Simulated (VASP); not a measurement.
# Te (P3_121) in VASP: further runs

The runs below take Te through relaxation of cell and atoms, single point, with PBE.

Program: VASP 6.6.1. These are calculated values, not measurements. Logs are shortened: lines on timing, memory, paths and dates and some standing lists are left out, and cuts for length are marked.

## 1. The cell of the first run

The structure is trigonal, space group P3_121 (No. 152). The conventional cell has a = 4.454 Å, b = 4.454 Å, c = 5.924 Å, α = 90.00°, β = 90.00°, γ = 120.00°. Within 3.8 Å of Te (site symmetry 2) lie 6 Te at 2.86 to 3.47 Å.

## 2. Relaxation of cell and atoms, PBE

Input file INCAR:

```
ALGO = Normal
EDIFF = 1E-7
EDIFFG = -0.02
ENCUT = 500
GGA = PE
GGA_COMPAT = False
IBRION = 2
ISIF = 3
ISMEAR = -1
LASPH = True
LCHARG = False
LREAL = False
LWAVE = False
NELM = 120
NELMIN = 4
NSW = 80
PREC = Accurate
SIGMA = 0.05
```

Input file KPOINTS:

```
k-points
0
Gamma
  7 7 4
```

Input file POSCAR:

```
Te
1.0
    4.4540000000      0.0000000000      0.0000000000
   -2.2270000000      3.8572771500      0.0000000000
    0.0000000000      0.0000000000      5.9240000000
Te
3
Direct
    0.2690000000      0.0000000000      0.3333333333
    0.0000000000      0.2690000000      0.6666666667
    0.7310000000      0.7310000000      0.0000000000
```

Potentials or basis: VASP PAW PBE potentials, release 64 (Te).

Run with:

```sh
$ cat potpaw_PBE.64/Te/POTCAR > POTCAR
$ mpirun -np 1 vasp_std > vasp.out
```

OUTCAR:

```text
EDIFF = 1E-7
   EDIFFG = -0.02
   ENCUT = 500
   GGA = PE
   IBRION = 2
   ISIF = 3
   ISMEAR = -1
   LASPH = True
   LREAL = False
   NELM = 120
   NELMIN = 4
   NSW = 80
   PREC = Accurate

 ion  position               nearest neighbor table
   1  0.269  0.000  0.333-   3 2.86   2 2.86   3 3.47   2 3.47   3 3.47   2 3.47
   2  0.000  0.269  0.667-   1 2.86   3 2.86   3 3.47   3 3.47   1 3.47   1 3.47
   3  0.731  0.731  0.000-   1 2.86   2 2.86   1 3.47   2 3.47   2 3.47   1 3.47

  LATTYP: Found a hexagonal cell.
 ALAT       =     4.4540000000
 C/A-ratio  =     1.3300404131

  Lattice vectors:

 A1 = (   4.4540000000,   0.0000000000,   0.0000000000)
 A2 = (  -2.2270000000,   3.8572771500,   0.0000000000)
 A3 = (   0.0000000000,   0.0000000000,   5.9240000000)

Analysis of symmetry for initial positions (statically):
=====================================================================
 Subroutine PRICEL returns:
 Original cell was already a primitive cell.

 Routine SETGRP: Setting up the symmetry group for a
 hexagonal supercell.

 Subroutine GETGRP returns: Found  6 space group operations
 (whereof  2 operations were pure point group operations)
 out of a pool of 24 trial point group operations.

The static configuration has the point symmetry C_2 .
 The point group associated with its full space group is D_3 .

Analysis of symmetry for dynamics (positions and initial velocities):
=====================================================================
 Subroutine PRICEL returns:
 Original cell was already a primitive cell.

 Routine SETGRP: Setting up the symmetry group for a
 hexagonal supercell.

 Subroutine GETGRP returns: Found  6 space group operations
 (whereof  2 operations were pure point group operations)
 out of a pool of 24 trial point group operations.

The dynamic configuration has the point symmetry C_2 .
 The point group associated with its full space group is D_3 .

 Subroutine INISYM returns: Found  6 space group operations
 (whereof  2 operations are pure point group operations),
 and found     1 'primitive' translations

----------------------------------------------------------------------------------------

                                     Primitive cell

  volume of cell :     101.7762

  direct lattice vectors                    reciprocal lattice vectors
     4.454000000  0.000000000  0.000000000     0.224517288  0.129625117  0.000000000
    -2.227000000  3.857277150  0.000000000     0.000000000  0.259250233  0.000000000
     0.000000000  0.000000000  5.924000000     0.000000000  0.000000000  0.168804862

  length of vectors
     4.454000000  4.454000001  5.924000000     0.259250233  0.259250233  0.168804862

  position of ions in fractional coordinates (direct lattice)
     0.269000000  0.000000000  0.333333333
     0.000000000  0.269000000  0.666666667
     0.731000000  0.731000000  0.000000000

  ion indices of the primitive-cell ions
   primitive index   ion index
                 1           1
                 2           2
                 3           3

----------------------------------------------------------------------------------------

 KPOINTS: k-points

Automatic generation of k-mesh.
 Grid dimensions read from file:
 generate k-points for:    7    7    4

 Generating k-lattice:

  Cartesian coordinates                     Fractional coordinates (reciprocal lattice)
     0.032073898  0.018517874  0.000000000     0.142857143  0.000000000  0.000000000
     0.000000000  0.037035748  0.000000000     0.000000000  0.142857143  0.000000000
     0.000000000  0.000000000  0.042201215     0.000000000  0.000000000  0.250000000

  Length of vectors
     0.037035748  0.037035748  0.042201215

  Shift w.r.t. Gamma in fractional coordinates (k-lattice)
     0.000000000  0.000000000  0.000000000

 Subroutine IBZKPT returns following result:
 ===========================================

 Found     28 irreducible k-points:

 Following reciprocal coordinates:
            Coordinates               Weight
  0.000000  0.000000  0.000000      1.000000
  0.142857 -0.000000  0.000000      6.000000
  0.285714  0.000000  0.000000      6.000000
  0.428571  0.000000  0.000000      6.000000
  0.142857  0.142857  0.000000      6.000000
  0.285714  0.142857  0.000000     12.000000
[... 16 lines left out ...]
  0.285714  0.000000  0.500000      6.000000
  0.428571  0.000000  0.500000      6.000000
 [... further k-points ...]
   k-points           NKPTS =     28   k-points in BZ     NKDIM =     28   number of bands    NBANDS=     13
   number of dos      NEDOS =    301   number of ions     NIONS =      3
   total plane-waves  NPLWV =  49152
   dimension x,y,z NGX =    32 NGY =   32 NGZ =   48
   dimension x,y,z NGXF=    64 NGYF=   64 NGZF=   96
   ions per type =               3
   NGX,Y,Z   is equivalent  to a cutoff of  11.94, 11.94, 13.47 a.u.
   NGXF,Y,Z  is equivalent  to a cutoff of  23.89, 23.89, 26.94 a.u.
 SYSTEM =  unknown system
   PREC   = accura    normal or accurate (medium, high low for compatibility)
   ISTART =      0    job   : 0-new  1-cont  2-samecut
   ICHARG =      2    charge: 1-file 2-atom 10-const
   ISPIN  =      1    spin polarized calculation?
   LNONCOLLINEAR =      F non collinear calculations
   LSORBIT =      F    spin-orbit coupling
   LASPH  =      T    aspherical Exc in radial PAW
   ENCUT  =  500.0 eV  36.75 Ry    6.06 a.u.   8.12  8.12 10.80*2*pi/ulx,y,z
   NELM   =    120;   NELMIN=  4; NELMDL= -5     # of ELM steps
   EDIFF  = 0.1E-06   stopping-criterion for ELM
   LREAL  =      F    real-space projection
   EDIFFG = -.2E-01   stopping-criterion for IOM
   NSW    =     80    number of steps for IOM
   IBRION =      2    ionic relax: 0-MD 1-quasi-New 2-CG
   NFREE  =      1    steps in history (QN), initial steepest desc. (CG)
   ISIF   =      3    stress and relaxation
   ISYM   =      2    0-nonsym 1-usesym 2-fastsym
   POTIM  = 0.5000    time-step for ionic-motion
   TEBEG  =    0.0;   TEEND  =   0.0 temperature during run
   PSTRESS=    0.0 pullay stress
   NELECT =      18.0000    total number of electrons
   NUPDOWN=      -1.0000    fix difference up-down
   EMIN   =  10.00;   EMAX   =-10.00  energy-range for DOS
   EFERMI =   0.00;   METHOD = LEGACY
   ISMEAR =    -1;   SIGMA  =   0.05  broadening in eV -4-tet -1-fermi 0-gaus
   EFERMI_NEDOS =   21; number of points for ismear=-14 and -15
   IALGO  =     38    algorithm
   IMIX   =      4    mixing-type and parameters
     AMIX     =   0.40;   BMIX     =  1.00
     AMIX_MAG =   1.60;   BMIX_MAG =  1.00
  volume/ion in A,a.u.               =      33.93       228.94
  Fermi-wavevector in a.u.,A,eV,Ry     =   0.918933  1.736531 11.489263  0.844437
  Thomas-Fermi vector in A             =   2.044070
   LORBIT       =      0    0 simple, 1 ext, 2 COOP (PROOUT), +10 PAW based schemes
   GGA     = PE    functional components
   LHFCALC =     F    Hartree Fock is set to
   AEXX    =    0.0000 exact exchange contribution
   IVDW    =     0    specifies the selected vdW correction
   LEPSILON=     F    determine dielectric tensor
   LRPA    =     F    only Hartree local field effects (RPA)
 conjugate gradient relaxation of ions
 non-spin polarized calculation
  energy-cutoff  :      500.00
  volume of cell :      101.78
 maximum number of plane-waves:      2606
   NGX = 17   NGY = 17   NGZ = 21

--------------------------------------- Ionic step        1  -------------------------------------------

 number of electron      18.0000001 magnetization

 Free energy of the ion-electron system (eV)
  ---------------------------------------------------
  ext. energy  EPLUGINS =         0.00000000
  ---------------------------------------------------
  free energy    TOTEN  =        -9.41827549 eV

  energy without entropy =       -9.41817337  energy(sigma->0) =       -9.41822443

------------------------ aborting loop because EDIFF is reached ----------------------------------------

  FORCE on cell =-STRESS in cart. coord.  units (eV):
  Direction    XX          YY          ZZ          XY          YZ          ZX
  --------------------------------------------------------------------------------------
  -------------------------------------------------------------------------------------
  Total        0.8225943      0.8225943      1.1184668      0.0000000      0.0000000      0.0000000
  in kB       12.9494151     12.9494151     17.6070889      0.0000000      0.0000000      0.0000000
  external PRESSURE =      14.5019730 kB  Pullay stress =       0.0000000 kB

 VOLUME and BASIS-vectors are now :
 -----------------------------------------------------------------------------
  energy-cutoff  :      500.00
  volume of cell :      101.78
      direct lattice vectors                 reciprocal lattice vectors
     4.454000000  0.000000000  0.000000000     0.224517288  0.129625117  0.000000000
    -2.227000000  3.857277150  0.000000000     0.000000000  0.259250233  0.000000000
     0.000000000  0.000000000  5.924000000     0.000000000  0.000000000  0.168804862
[... 149 lines left out ...]
 POSITION                                       TOTAL-FORCE (eV/Angst)
 -----------------------------------------------------------------------------------
      1.21296      0.00000      1.99434        -0.015362     -0.000000      0.000000
     -0.60648      1.05045      3.98868         0.007681     -0.013304     -0.000000
      1.64060      2.84160      5.98303         0.007681      0.013304     -0.000000
 -----------------------------------------------------------------------------------
    total drift:                                0.000000      0.000000      0.000000

  FREE ENERGIE OF THE ION-ELECTRON SYSTEM (eV)
  ---------------------------------------------------
  free  energy   TOTEN  =        -9.4316940901 eV

  energy  without entropy=       -9.4315830555  energy(sigma->0) =       -9.43163857

--------------------------------------- Ionic step        6  -------------------------------------------

 number of electron      17.9999999 magnetization

 Free energy of the ion-electron system (eV)
  ---------------------------------------------------
  ext. energy  EPLUGINS =         0.00000000
  ---------------------------------------------------
  free energy    TOTEN  =        -9.43201629 eV

  energy without entropy =       -9.43189302  energy(sigma->0) =       -9.43195466

 E-fermi :   5.7598     XC(G=0):  -8.9394

 val. band max:        5.4514701194   @ k =   0.4286   0.1429   0.5000
 cond. band min:       6.0345333202   @ k =   0.0000   0.0000   0.5000
 fundamental gap:      0.5830632009
 Fermi energy:         5.7597901848

 k-point     1 :       0.0000    0.0000    0.0000
  band No.  band energies     occupation
      1      -7.8143      2.00000
      2      -4.6509      2.00000
      3      -4.6509      2.00000
      4       2.6097      2.00000
      5       2.8711      2.00000
      6       2.8711      2.00000
      7       3.9552      2.00000
      8       3.9552      2.00000
      9       4.7537      2.00000
     10       6.5573      0.00000
     11       6.5573      0.00000
     12       7.1270      0.00000
     13      10.6093      0.00000

 k-point     2 :       0.1429   -0.0000    0.0000
  band No.  band energies     occupation
      1      -7.6833      2.00000
      2      -4.6996      2.00000
      3      -4.6208      2.00000
      4       1.7765      2.00000
      5       2.3183      2.00000
      6       2.6262      2.00000
      7       4.3013      2.00000
      8       4.6150      2.00000
      9       4.9308      2.00000
     10       6.2810      0.00006
     11       6.4733      0.00000
[... 339 lines left out ...]
 k-point    24 :       0.4286    0.0000    0.5000
  band No.  band energies     occupation
      1      -6.4097      2.00000
      2      -6.0888      2.00000
      3      -4.2475      2.00000
      4       0.2235      2.00000
      5       2.0034      2.00000
      6       2.1331      2.00000
      7       3.2475      2.00000
      8       3.5703      2.00000
      9       5.1259      1.99999
     10       6.6159      0.00000
     11       7.4618      0.00000
     12       8.0070      0.00000
     13      10.1672      0.00000

 [... further k-points ...]

------------------------ aborting loop because EDIFF is reached ----------------------------------------

  FORCE on cell =-STRESS in cart. coord.  units (eV):
  Direction    XX          YY          ZZ          XY          YZ          ZX
  --------------------------------------------------------------------------------------
  -------------------------------------------------------------------------------------
  Total       -0.0008252     -0.0008252     -0.0291714      0.0000000      0.0000000      0.0000000
  in kB       -0.0125997     -0.0125997     -0.4454041      0.0000000      0.0000000      0.0000000
  external PRESSURE =      -0.1568678 kB  Pullay stress =       0.0000000 kB

 VOLUME and BASIS-vectors are now :
 -----------------------------------------------------------------------------
  energy-cutoff  :      500.00
  volume of cell :      104.93
      direct lattice vectors                 reciprocal lattice vectors
     4.506876008  0.000000000  0.000000000     0.221883184  0.128104316  0.000000000
    -2.253438004  3.903069116  0.000000000    -0.000000000  0.256208632  0.000000000
     0.000000000  0.000000000  5.965285792     0.000000000  0.000000000  0.167636562

 POSITION                                       TOTAL-FORCE (eV/Angst)
 -----------------------------------------------------------------------------------
      1.21485      0.00000      1.98843        -0.016471      0.000000     -0.000000
     -0.60742      1.05209      3.97686         0.008235     -0.014264      0.000000
      1.64601      2.85098      0.00000         0.008235      0.014264      0.000000
 -----------------------------------------------------------------------------------
    total drift:                                0.000000      0.000000      0.000000

  FREE ENERGIE OF THE ION-ELECTRON SYSTEM (eV)
  ---------------------------------------------------
  free  energy   TOTEN  =        -9.4320162932 eV

  energy  without entropy=       -9.4318930226  energy(sigma->0) =       -9.43195466

 reached required accuracy - stopping structural energy minimisation
```

Run time: 2.1 min. Hardware: 1 thread of Intel Xeon (Emerald Rapids), shared host; peak memory 0.23 GiB.

Results:

```
Free energy                           : -9.4320 eV
Relaxed volume                        : 34.98 Å³/atom
Relaxed cell                          : a = 4.507 Å, b = 4.507 Å, c = 5.965 Å, α = 90.00°, β = 90.00°, γ = 120.00°
Space group after relaxing (to 0.1 Å) : P3_121 (No. 152)
Energy gained by relaxing             : 4.6 meV/atom
Ionic steps                           : 6
Pressure after relaxing               : 0.0 GPa
Largest force after relaxing          : 0.016 eV/Å
Band gap on the k mesh                : 0.58 eV (least direct gap 0.81 eV)
```

Forces on the atoms (eV/Å):
```
Te  -0.016  0.000  0.000
Te   0.008 -0.014  0.000
Te   0.008  0.014  0.000
```

Step by step:
| step | energy change (eV) | largest force (eV/Å) | pressure (GPa) | volume (Å³) |
| --- | --- | --- | --- | --- |
| 1 | 0.0000 | 0.1520 | 1.45 | 101.78 |
| 2 | -0.0076 | 0.1107 | -0.83 | 106.37 |
| 3 | -0.0132 | 0.0119 | 0.03 | 104.50 |
| 4 | -0.0132 | 0.0150 | 0.00 | 104.56 |
| 5 | -0.0134 | 0.0154 | 0.00 | 104.65 |
| 6 | -0.0137 | 0.0165 | -0.02 | 104.93 |

Final structure:
```xyz
3
Lattice="4.5069 0.0000 0.0000 -2.2534 3.9031 0.0000 0.0000 0.0000 5.9653" Properties=species:S:1:pos:R:3 pbc="T T T"
Te    1.2148    0.0000    1.9884
Te   -0.6074    1.0521    3.9769
Te    1.6460    2.8510    0.0000
```

Levels at points of the mesh, in eV from the valence-band top:
| k point | band 6 | band 7 | band 8 | band 9 | band 10 | band 11 | band 12 | band 13 |
| --- | --- | --- | --- | --- | --- | --- | --- | --- |
| (0.00, 0.00, 0.00) | -2.58 | -1.50 | -1.50 | -0.70 | 1.11 | 1.11 | 1.68 | 5.16 |
| (0.00, 0.00, 0.50) | -2.47 | -1.14 | -0.87 | -0.87 | 0.58 | 0.58 | 0.60 | 4.25 |

Caveat: spin-orbit coupling is left out, which moves the levels of the heavy elements. PBE usually gives volumes a little too large and moduli too small.

## 3. Single point, PBE

This run uses another cell than the first one, of 35.15 Å³/atom.

Input file INCAR:

```
  PREC = Accurate
  ENCUT = 500
  EDIFF = 1E-6
  ISMEAR = -1
  SIGMA = 0.05
  LREAL = F
  LASPH = T
  NELM = 120
  ALGO = Normal
  ISIF = 2
  LWAVE = F
  LCHARG = F
  GGA = PE
  NBANDS = 16
  GGA_COMPAT = F
```

Input file KPOINTS:

```
Automatic mesh
0
Gamma
  7 7 4
```

Input file POSCAR:

```
Te
1.0
    4.5195987764      0.0000000000      0.0000000000
   -2.2597993882      3.9140873553      0.0000000000
    0.0000000000      0.0000000000      5.9603672619
Te
3
Direct
    0.2677026673      0.0000000000      0.3333333333
    0.0000000000      0.2677026673      0.6666666667
    0.7322973327      0.7322973327      0.0000000000
```

Potentials or basis: VASP PAW PBE potentials, release 64 (Te).

Run with:

```sh
$ cat potpaw_PBE.64/Te/POTCAR > POTCAR
$ mpirun -np 1 vasp_std > vasp.out
```

Wall time 69 s (1 thread of Intel Xeon 8481C, shared host); peak memory 0.24 GiB.

Results (log left out):

```
Free energy            : -9.4322 eV
Pressure               : 0.0 GPa
Largest force          : 0.008 eV/Å
Band gap on the k mesh : 0.60 eV (least direct gap 0.82 eV)
```

Forces in eV/Å, atoms in the order of the input:
```
Te   0.008  0.000  0.000
Te  -0.004  0.007  0.000
Te  -0.004 -0.007  0.000
```

Levels at points of the mesh, in eV from the valence-band top:
```
           k point  band 7  band 8  band 9  band 10  band 11  band 12
(0.00, 0.00, 0.00)   -1.49   -1.49   -0.67     1.11     1.11     1.67
(0.00, 0.00, 0.50)   -1.15   -0.90   -0.90     0.60     0.60     0.62
```

Caveat: spin-orbit coupling is left out, which moves the levels of the heavy elements. A k mesh can miss the band edges.
